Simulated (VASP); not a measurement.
# BaTe (Fm-3m) in VASP: elastic constants with PBE

Aim: the elastic constants of BaTe with PBE.

All numbers are computed with VASP 6.6.1; they aren't measurements. Logs are shortened: lines on timing, memory, paths and dates and some standing lists are left out, and cuts for length are marked.

## 1. The cell of the first run

Symmetry: Fm-3m, No. 225, cubic system. The conventional cell has a = 6.820 Å, b = 6.820 Å, c = 6.820 Å, α = 90.00°, β = 90.00°, γ = 90.00°. Within 4.5 Å of Ba (site symmetry m-3m) lie 6 Te at 3.41 Å. Te (site symmetry m-3m) has 6 Ba at 3.41 Å within 4.5 Å.

## 2. Elastic constants, PBE

INCAR

```
SYSTEM = BaTe
ALGO     = Normal         ! electronic algorithm
EDIFF    = 1E-8           ! SCF threshold, eV
ENCUT    = 600            ! plane-wave cutoff, eV
GGA      = PE             ! functional
IBRION   = 6              ! ionic algorithm
ISIF     = 3              ! what is computed and relaxed
ISMEAR   = 0              ! smearing method
LASPH    = .TRUE.         ! aspherical terms in the spheres
LCHARG   = .FALSE.        ! write CHGCAR
LREAL    = .FALSE.        ! projectors in reciprocal space
LWAVE    = .FALSE.        ! write WAVECAR
NELM     = 80             ! most SCF steps
NFREE    = 2            
NSW      = 1              ! ionic steps
POTIM    = 0.015          ! step
PREC     = Accurate       ! precision mode
SIGMA    = 0.01           ! smearing width, eV
```

KPOINTS

```
k-points
0
G
  6 6 6
  0 0 0
```

POSCAR

```
BaTe
1.0
    0.0000000000      3.4100000000      3.4100000000
    3.4100000000      0.0000000000      3.4100000000
    3.4100000000      3.4100000000      0.0000000000
Ba Te
1 1
Direct
    0.0000000000      0.0000000000      0.0000000000
    0.5000000000      0.5000000000      0.5000000000
```

Potentials or basis: VASP PAW PBE potentials, release 64 (Ba_sv, Te).

Launch:

```console
$ cat potpaw_PBE.64/Ba_sv/POTCAR potpaw_PBE.64/Te/POTCAR > POTCAR
$ mpirun -np 1 vasp_std > vasp.out
```

OUTCAR:

```text
SYSTEM = BaTe
   EDIFF = 1E-8
   ENCUT = 600
   GGA = PE
   IBRION = 6
   ISIF = 3
   ISMEAR = 0
   LASPH = .TRUE.
   LREAL = .FALSE.
   NELM = 80
   NFREE = 2
   NSW = 1
   POTIM = 0.015
   PREC = Accurate

 ion  position               nearest neighbor table
   1  0.000  0.000  0.000-   2 3.41   2 3.41   2 3.41   2 3.41   2 3.41   2 3.41
   2  0.500  0.500  0.500-   1 3.41   1 3.41   1 3.41   1 3.41   1 3.41   1 3.41

  LATTYP: Found a face centered cubic cell.
 ALAT       =     6.8200000000

  Lattice vectors:

 A1 = (   0.0000000000,   3.4100000000,   3.4100000000)
 A2 = (   3.4100000000,   0.0000000000,   3.4100000000)
 A3 = (   3.4100000000,   3.4100000000,   0.0000000000)

Analysis of symmetry for initial positions (statically):
=====================================================================
 Subroutine PRICEL returns:
 Original cell was already a primitive cell.

 Routine SETGRP: Setting up the symmetry group for a
 face centered cubic supercell.

 Subroutine GETGRP returns: Found 48 space group operations
 (whereof 48 operations were pure point group operations)
 out of a pool of 48 trial point group operations.

The static configuration has the point symmetry O_h .

Analysis of symmetry for dynamics (positions and initial velocities):
=====================================================================
 Subroutine PRICEL returns:
 Original cell was already a primitive cell.

 Routine SETGRP: Setting up the symmetry group for a
 face centered cubic supercell.

 Subroutine GETGRP returns: Found 48 space group operations
 (whereof 48 operations were pure point group operations)
 out of a pool of 48 trial point group operations.

The dynamic configuration has the point symmetry O_h .

 Subroutine INISYM returns: Found 48 space group operations
 (whereof 48 operations are pure point group operations),
 and found     1 'primitive' translations

----------------------------------------------------------------------------------------

                                     Primitive cell

  volume of cell :      79.3036

  direct lattice vectors                    reciprocal lattice vectors
     0.000000000  3.410000000  3.410000000    -0.146627566  0.146627566  0.146627566
     3.410000000  0.000000000  3.410000000     0.146627566 -0.146627566  0.146627566
     3.410000000  3.410000000  0.000000000     0.146627566  0.146627566 -0.146627566

  length of vectors
     4.822468248  4.822468248  4.822468248     0.253966394  0.253966394  0.253966394

  position of ions in fractional coordinates (direct lattice)
     0.000000000  0.000000000  0.000000000
     0.500000000  0.500000000  0.500000000

  ion indices of the primitive-cell ions
   primitive index   ion index
                 1           1
                 2           2

----------------------------------------------------------------------------------------

 KPOINTS: k-points

Automatic generation of k-mesh.
 Grid dimensions read from file:
 generate k-points for:    6    6    6

 Generating k-lattice:

  Cartesian coordinates                     Fractional coordinates (reciprocal lattice)
    -0.024437928  0.024437928  0.024437928     0.166666667  0.000000000  0.000000000
     0.024437928 -0.024437928  0.024437928     0.000000000  0.166666667  0.000000000
     0.024437928  0.024437928 -0.024437928     0.000000000  0.000000000  0.166666667

  Length of vectors
     0.042327732  0.042327732  0.042327732

  Shift w.r.t. Gamma in fractional coordinates (k-lattice)
[... 212 lines left out ...]
      5      -6.8624      2.00000
      6       2.8838      2.00000
      7       2.8838      2.00000
      8       2.9433      2.00000
      9       5.7149      0.00000
     10       5.7149      0.00000
     11       5.8190      0.00000
     12       6.1569      0.00000
[... 331 lines left out ...]
 k-point    24 :       0.5000    0.0000    0.3333
  band No.  band energies     occupation
      1     -23.8658      2.00000
      2      -9.4128      2.00000
      3      -9.2373      2.00000
      4      -9.1647      2.00000
      5      -6.4160      2.00000
      6       1.4963      2.00000
      7       2.0081      2.00000
      8       2.2583      2.00000
      9       4.8656      0.00000
     10       8.0137      0.00000
     11       8.4409      0.00000
     12       8.6153      0.00000

 [... further k-points ...]

[... ionic steps 4 to 14 ...]

--------------------------------------- Ionic step       15  -------------------------------------------

 number of electron      16.0000000 magnetization

------------------------ aborting loop because EDIFF is reached ----------------------------------------
[... 67 lines left out ...]
--------------------------------------- Ionic step       17  -------------------------------------------

 number of electron      16.0000000 magnetization

 Free energy of the ion-electron system (eV)
  ---------------------------------------------------
  ext. energy  EPLUGINS =         0.00000000
  ---------------------------------------------------
  free energy    TOTEN  =        -8.51202598 eV

  energy without entropy =       -8.51202598  energy(sigma->0) =       -8.51202598

 E-fermi :   2.8524     XC(G=0):  -8.5639

 val. band max:        2.7962090229   @ k =   0.0000   0.0000   0.0000
 cond. band min:       4.1246447115   @ k =   0.0000   0.5000   0.5000
 fundamental gap:      1.3284356887
 Fermi energy:         2.8524486760

 k-point     1 :       0.0000    0.0000    0.0000
  band No.  band energies     occupation
      1     -24.0335      2.00000
      2      -9.2077      2.00000
      3      -9.2075      2.00000
      4      -9.2075      2.00000
      5      -6.9300      2.00000
      6       2.7961      2.00000
      7       2.7961      2.00000
      8       2.7962      2.00000
      9       5.6587      0.00000
     10       5.6592      0.00000
     11       5.6592      0.00000
     12       6.0247      0.00000
[... 331 lines left out ...]
 k-point    24 :       0.0000   -0.3333    0.3333
  band No.  band energies     occupation
      1     -24.0079      2.00000
      2      -9.5812      2.00000
      3      -9.4137      2.00000
      4      -9.2620      2.00000
      5      -6.2910      2.00000
      6       1.0545      2.00000
      7       1.7416      2.00000
      8       1.7537      2.00000
      9       5.9874      0.00000
     10       7.5185      0.00000
     11       7.7286      0.00000
     12       7.9929      0.00000

 [... further k-points ...]

------------------------ aborting loop because EDIFF is reached ----------------------------------------

  FORCE on cell =-STRESS in cart. coord.  units (eV):
  Direction    XX          YY          ZZ          XY          YZ          ZX
  --------------------------------------------------------------------------------------
  -------------------------------------------------------------------------------------
  Total        2.1084655      2.1033581      2.1033581      0.0000000      0.0000000      0.0000000
  in kB       42.5974845     42.4942985     42.4942985      0.0000000      0.0000000      0.0000000
  external PRESSURE =      42.5286939 kB  Pullay stress =       0.0000000 kB
[... 17 lines left out ...]
  FREE ENERGIE OF THE ION-ELECTRON SYSTEM (eV)
  ---------------------------------------------------
  free  energy   TOTEN  =        -8.5120259807 eV

  energy  without entropy=       -8.5120259807  energy(sigma->0) =       -8.51202598

 INTERNAL STRAIN TENSORS FROM STRAINED CELLS
 ============================================

 INTERNAL STRAIN TENSOR FOR ION    1 for displacements in x,y,z  (eV/Angst):
          X           Y           Z          XY          YZ          ZX
  --------------------------------------------------------------------------------
  x     0.00000    -0.00000     0.00000     0.00000     0.00000    -0.00000
  y    -0.00000    -0.00000     0.00000    -0.00000     0.00000     0.00000
  z     0.00000    -0.00000     0.00000     0.00000     0.00000     0.00000

 INTERNAL STRAIN TENSORS FROM DISPLACED ATOMS
 ============================================

 INTERNAL STRAIN TENSOR FOR ION    1 for displacements in x,y,z  (eV/Angst):
          X           Y           Z          XY          YZ          ZX
  --------------------------------------------------------------------------------
  x     0.00000     0.00000     0.00000     0.00000     0.00000     0.00000
  y     0.00000     0.00000     0.00000     0.00000     0.00000     0.00000
  z     0.00000     0.00000     0.00000     0.00000     0.00000     0.00000

 INTERNAL STRAIN TENSOR FOR ION    2 for displacements in x,y,z  (eV/Angst):
          X           Y           Z          XY          YZ          ZX
  --------------------------------------------------------------------------------
  x     0.00000     0.00000     0.00000     0.00000     0.00000     0.00000
  y     0.00000     0.00000     0.00000     0.00000     0.00000     0.00000
  z     0.00000     0.00000     0.00000     0.00000     0.00000     0.00000

 Eigenvectors and eigenvalues of the dynamical matrix
 ----------------------------------------------------

   1 f  =    3.355169 THz    21.081150 2PiTHz  111.916397 cm-1    13.875859 meV
             X         Y         Z           dx          dy          dz
      0.000000  0.000000  0.000000     0.022977    0.004320    0.693822
      3.410000  3.410000  3.410000    -0.023823   -0.004479   -0.719358
[... 21 lines left out ...]
   6 f/i=    0.000987 THz     0.006199 2PiTHz    0.032911 cm-1     0.004080 meV
             X         Y         Z           dx          dy          dz
      0.000000  0.000000  0.000000     0.228768   -0.646550   -0.218408
      3.410000  3.410000  3.410000     0.220647   -0.623598   -0.210655

--------------------------------------------------------------------------------------------------------

 ELASTIC MODULI CONTR FROM IONIC RELAXATION (kBar)
 Direction    XX          YY          ZZ          XY          YZ          ZX
 --------------------------------------------------------------------------------
 XX           0.0000      0.0000      0.0000      0.0000      0.0000      0.0000
 YY           0.0000      0.0000      0.0000      0.0000      0.0000      0.0000
 ZZ           0.0000      0.0000      0.0000      0.0000      0.0000      0.0000
 XY           0.0000      0.0000      0.0000      0.0000      0.0000      0.0000
 YZ           0.0000      0.0000      0.0000      0.0000      0.0000      0.0000
 ZX           0.0000      0.0000      0.0000      0.0000      0.0000      0.0000
 --------------------------------------------------------------------------------

 TOTAL ELASTIC MODULI (kBar)
 Direction    XX          YY          ZZ          XY          YZ          ZX
 --------------------------------------------------------------------------------
 XX        1088.4247     83.0014     83.0014     -0.0000      0.0000      0.0000
 YY          83.0014   1088.4247     83.0014      0.0000     -0.0000     -0.0000
 ZZ          83.0014     83.0014   1088.4247      0.0000      0.0000     -0.0000
 XY          -0.0000      0.0000      0.0000     96.8724     -0.0000     -0.0000
 YZ           0.0000     -0.0000      0.0000     -0.0000     96.8724     -0.0000
 ZX           0.0000     -0.0000     -0.0000     -0.0000     -0.0000     96.8724
 --------------------------------------------------------------------------------
```

Wall time 20 min (1 thread of Intel Xeon 8259CL, shared host); peak memory 0.35 GiB.

Results:

| Quantity | Value |
| --- | --- |
| Elastic constants C11, C12, C44 | 113, 13, 10 GPa |
| Voigt bulk modulus | 46 GPa |
| Highest phonon frequency at Γ, LO-TO splitting left out | 112 cm⁻¹ |

Phonon frequencies in cm⁻¹ (negative: imaginary):
| q point | frequencies |
| --- | --- |
| (0.000, 0.000, 0.000) | 0 0 0 112 112 112 |

Elastic tensor in Voigt notation (GPa, in the Cartesian axes of the cell as first typed):
```
113  13  13   0   0   0
 13 113  13   0   0   0
 13  13 113   0   0   0
  0   0   0  10   0   0
  0   0   0   0  10   0
  0   0   0   0   0  10
```

Clamped-ion elastic tensor (GPa):
```
113  13  13   0   0   0
 13 113  13   0   0   0
 13  13 113   0   0   0
  0   0   0  10   0   0
  0   0   0   0  10   0
  0   0   0   0   0  10
```

Note on the elastic constants: the cell is under a pressure of 4.3 GPa, the mean of the first three numbers on the first "in kB" line of OUTCAR. That line isn't among those quoted here. By the convention of its IBRION = 6 tables, VASP leaves the pressure out of the nine constants of the upper-left block (C11, C12, …, C33). The slopes of stress against strain, which give the moduli and decide stability, include it. So 4.3 GPa was added to those nine, and the others, such as C44, are unchanged. That makes C11 113 GPa in place of 109, and the Voigt bulk modulus 46 GPa in place of 42. The table in the OUTCAR excerpt is as VASP printed it.

Caveat: the cell is under stress, which shifts elastic constants; spin-orbit coupling is left out, which moves the levels of the heavy elements.
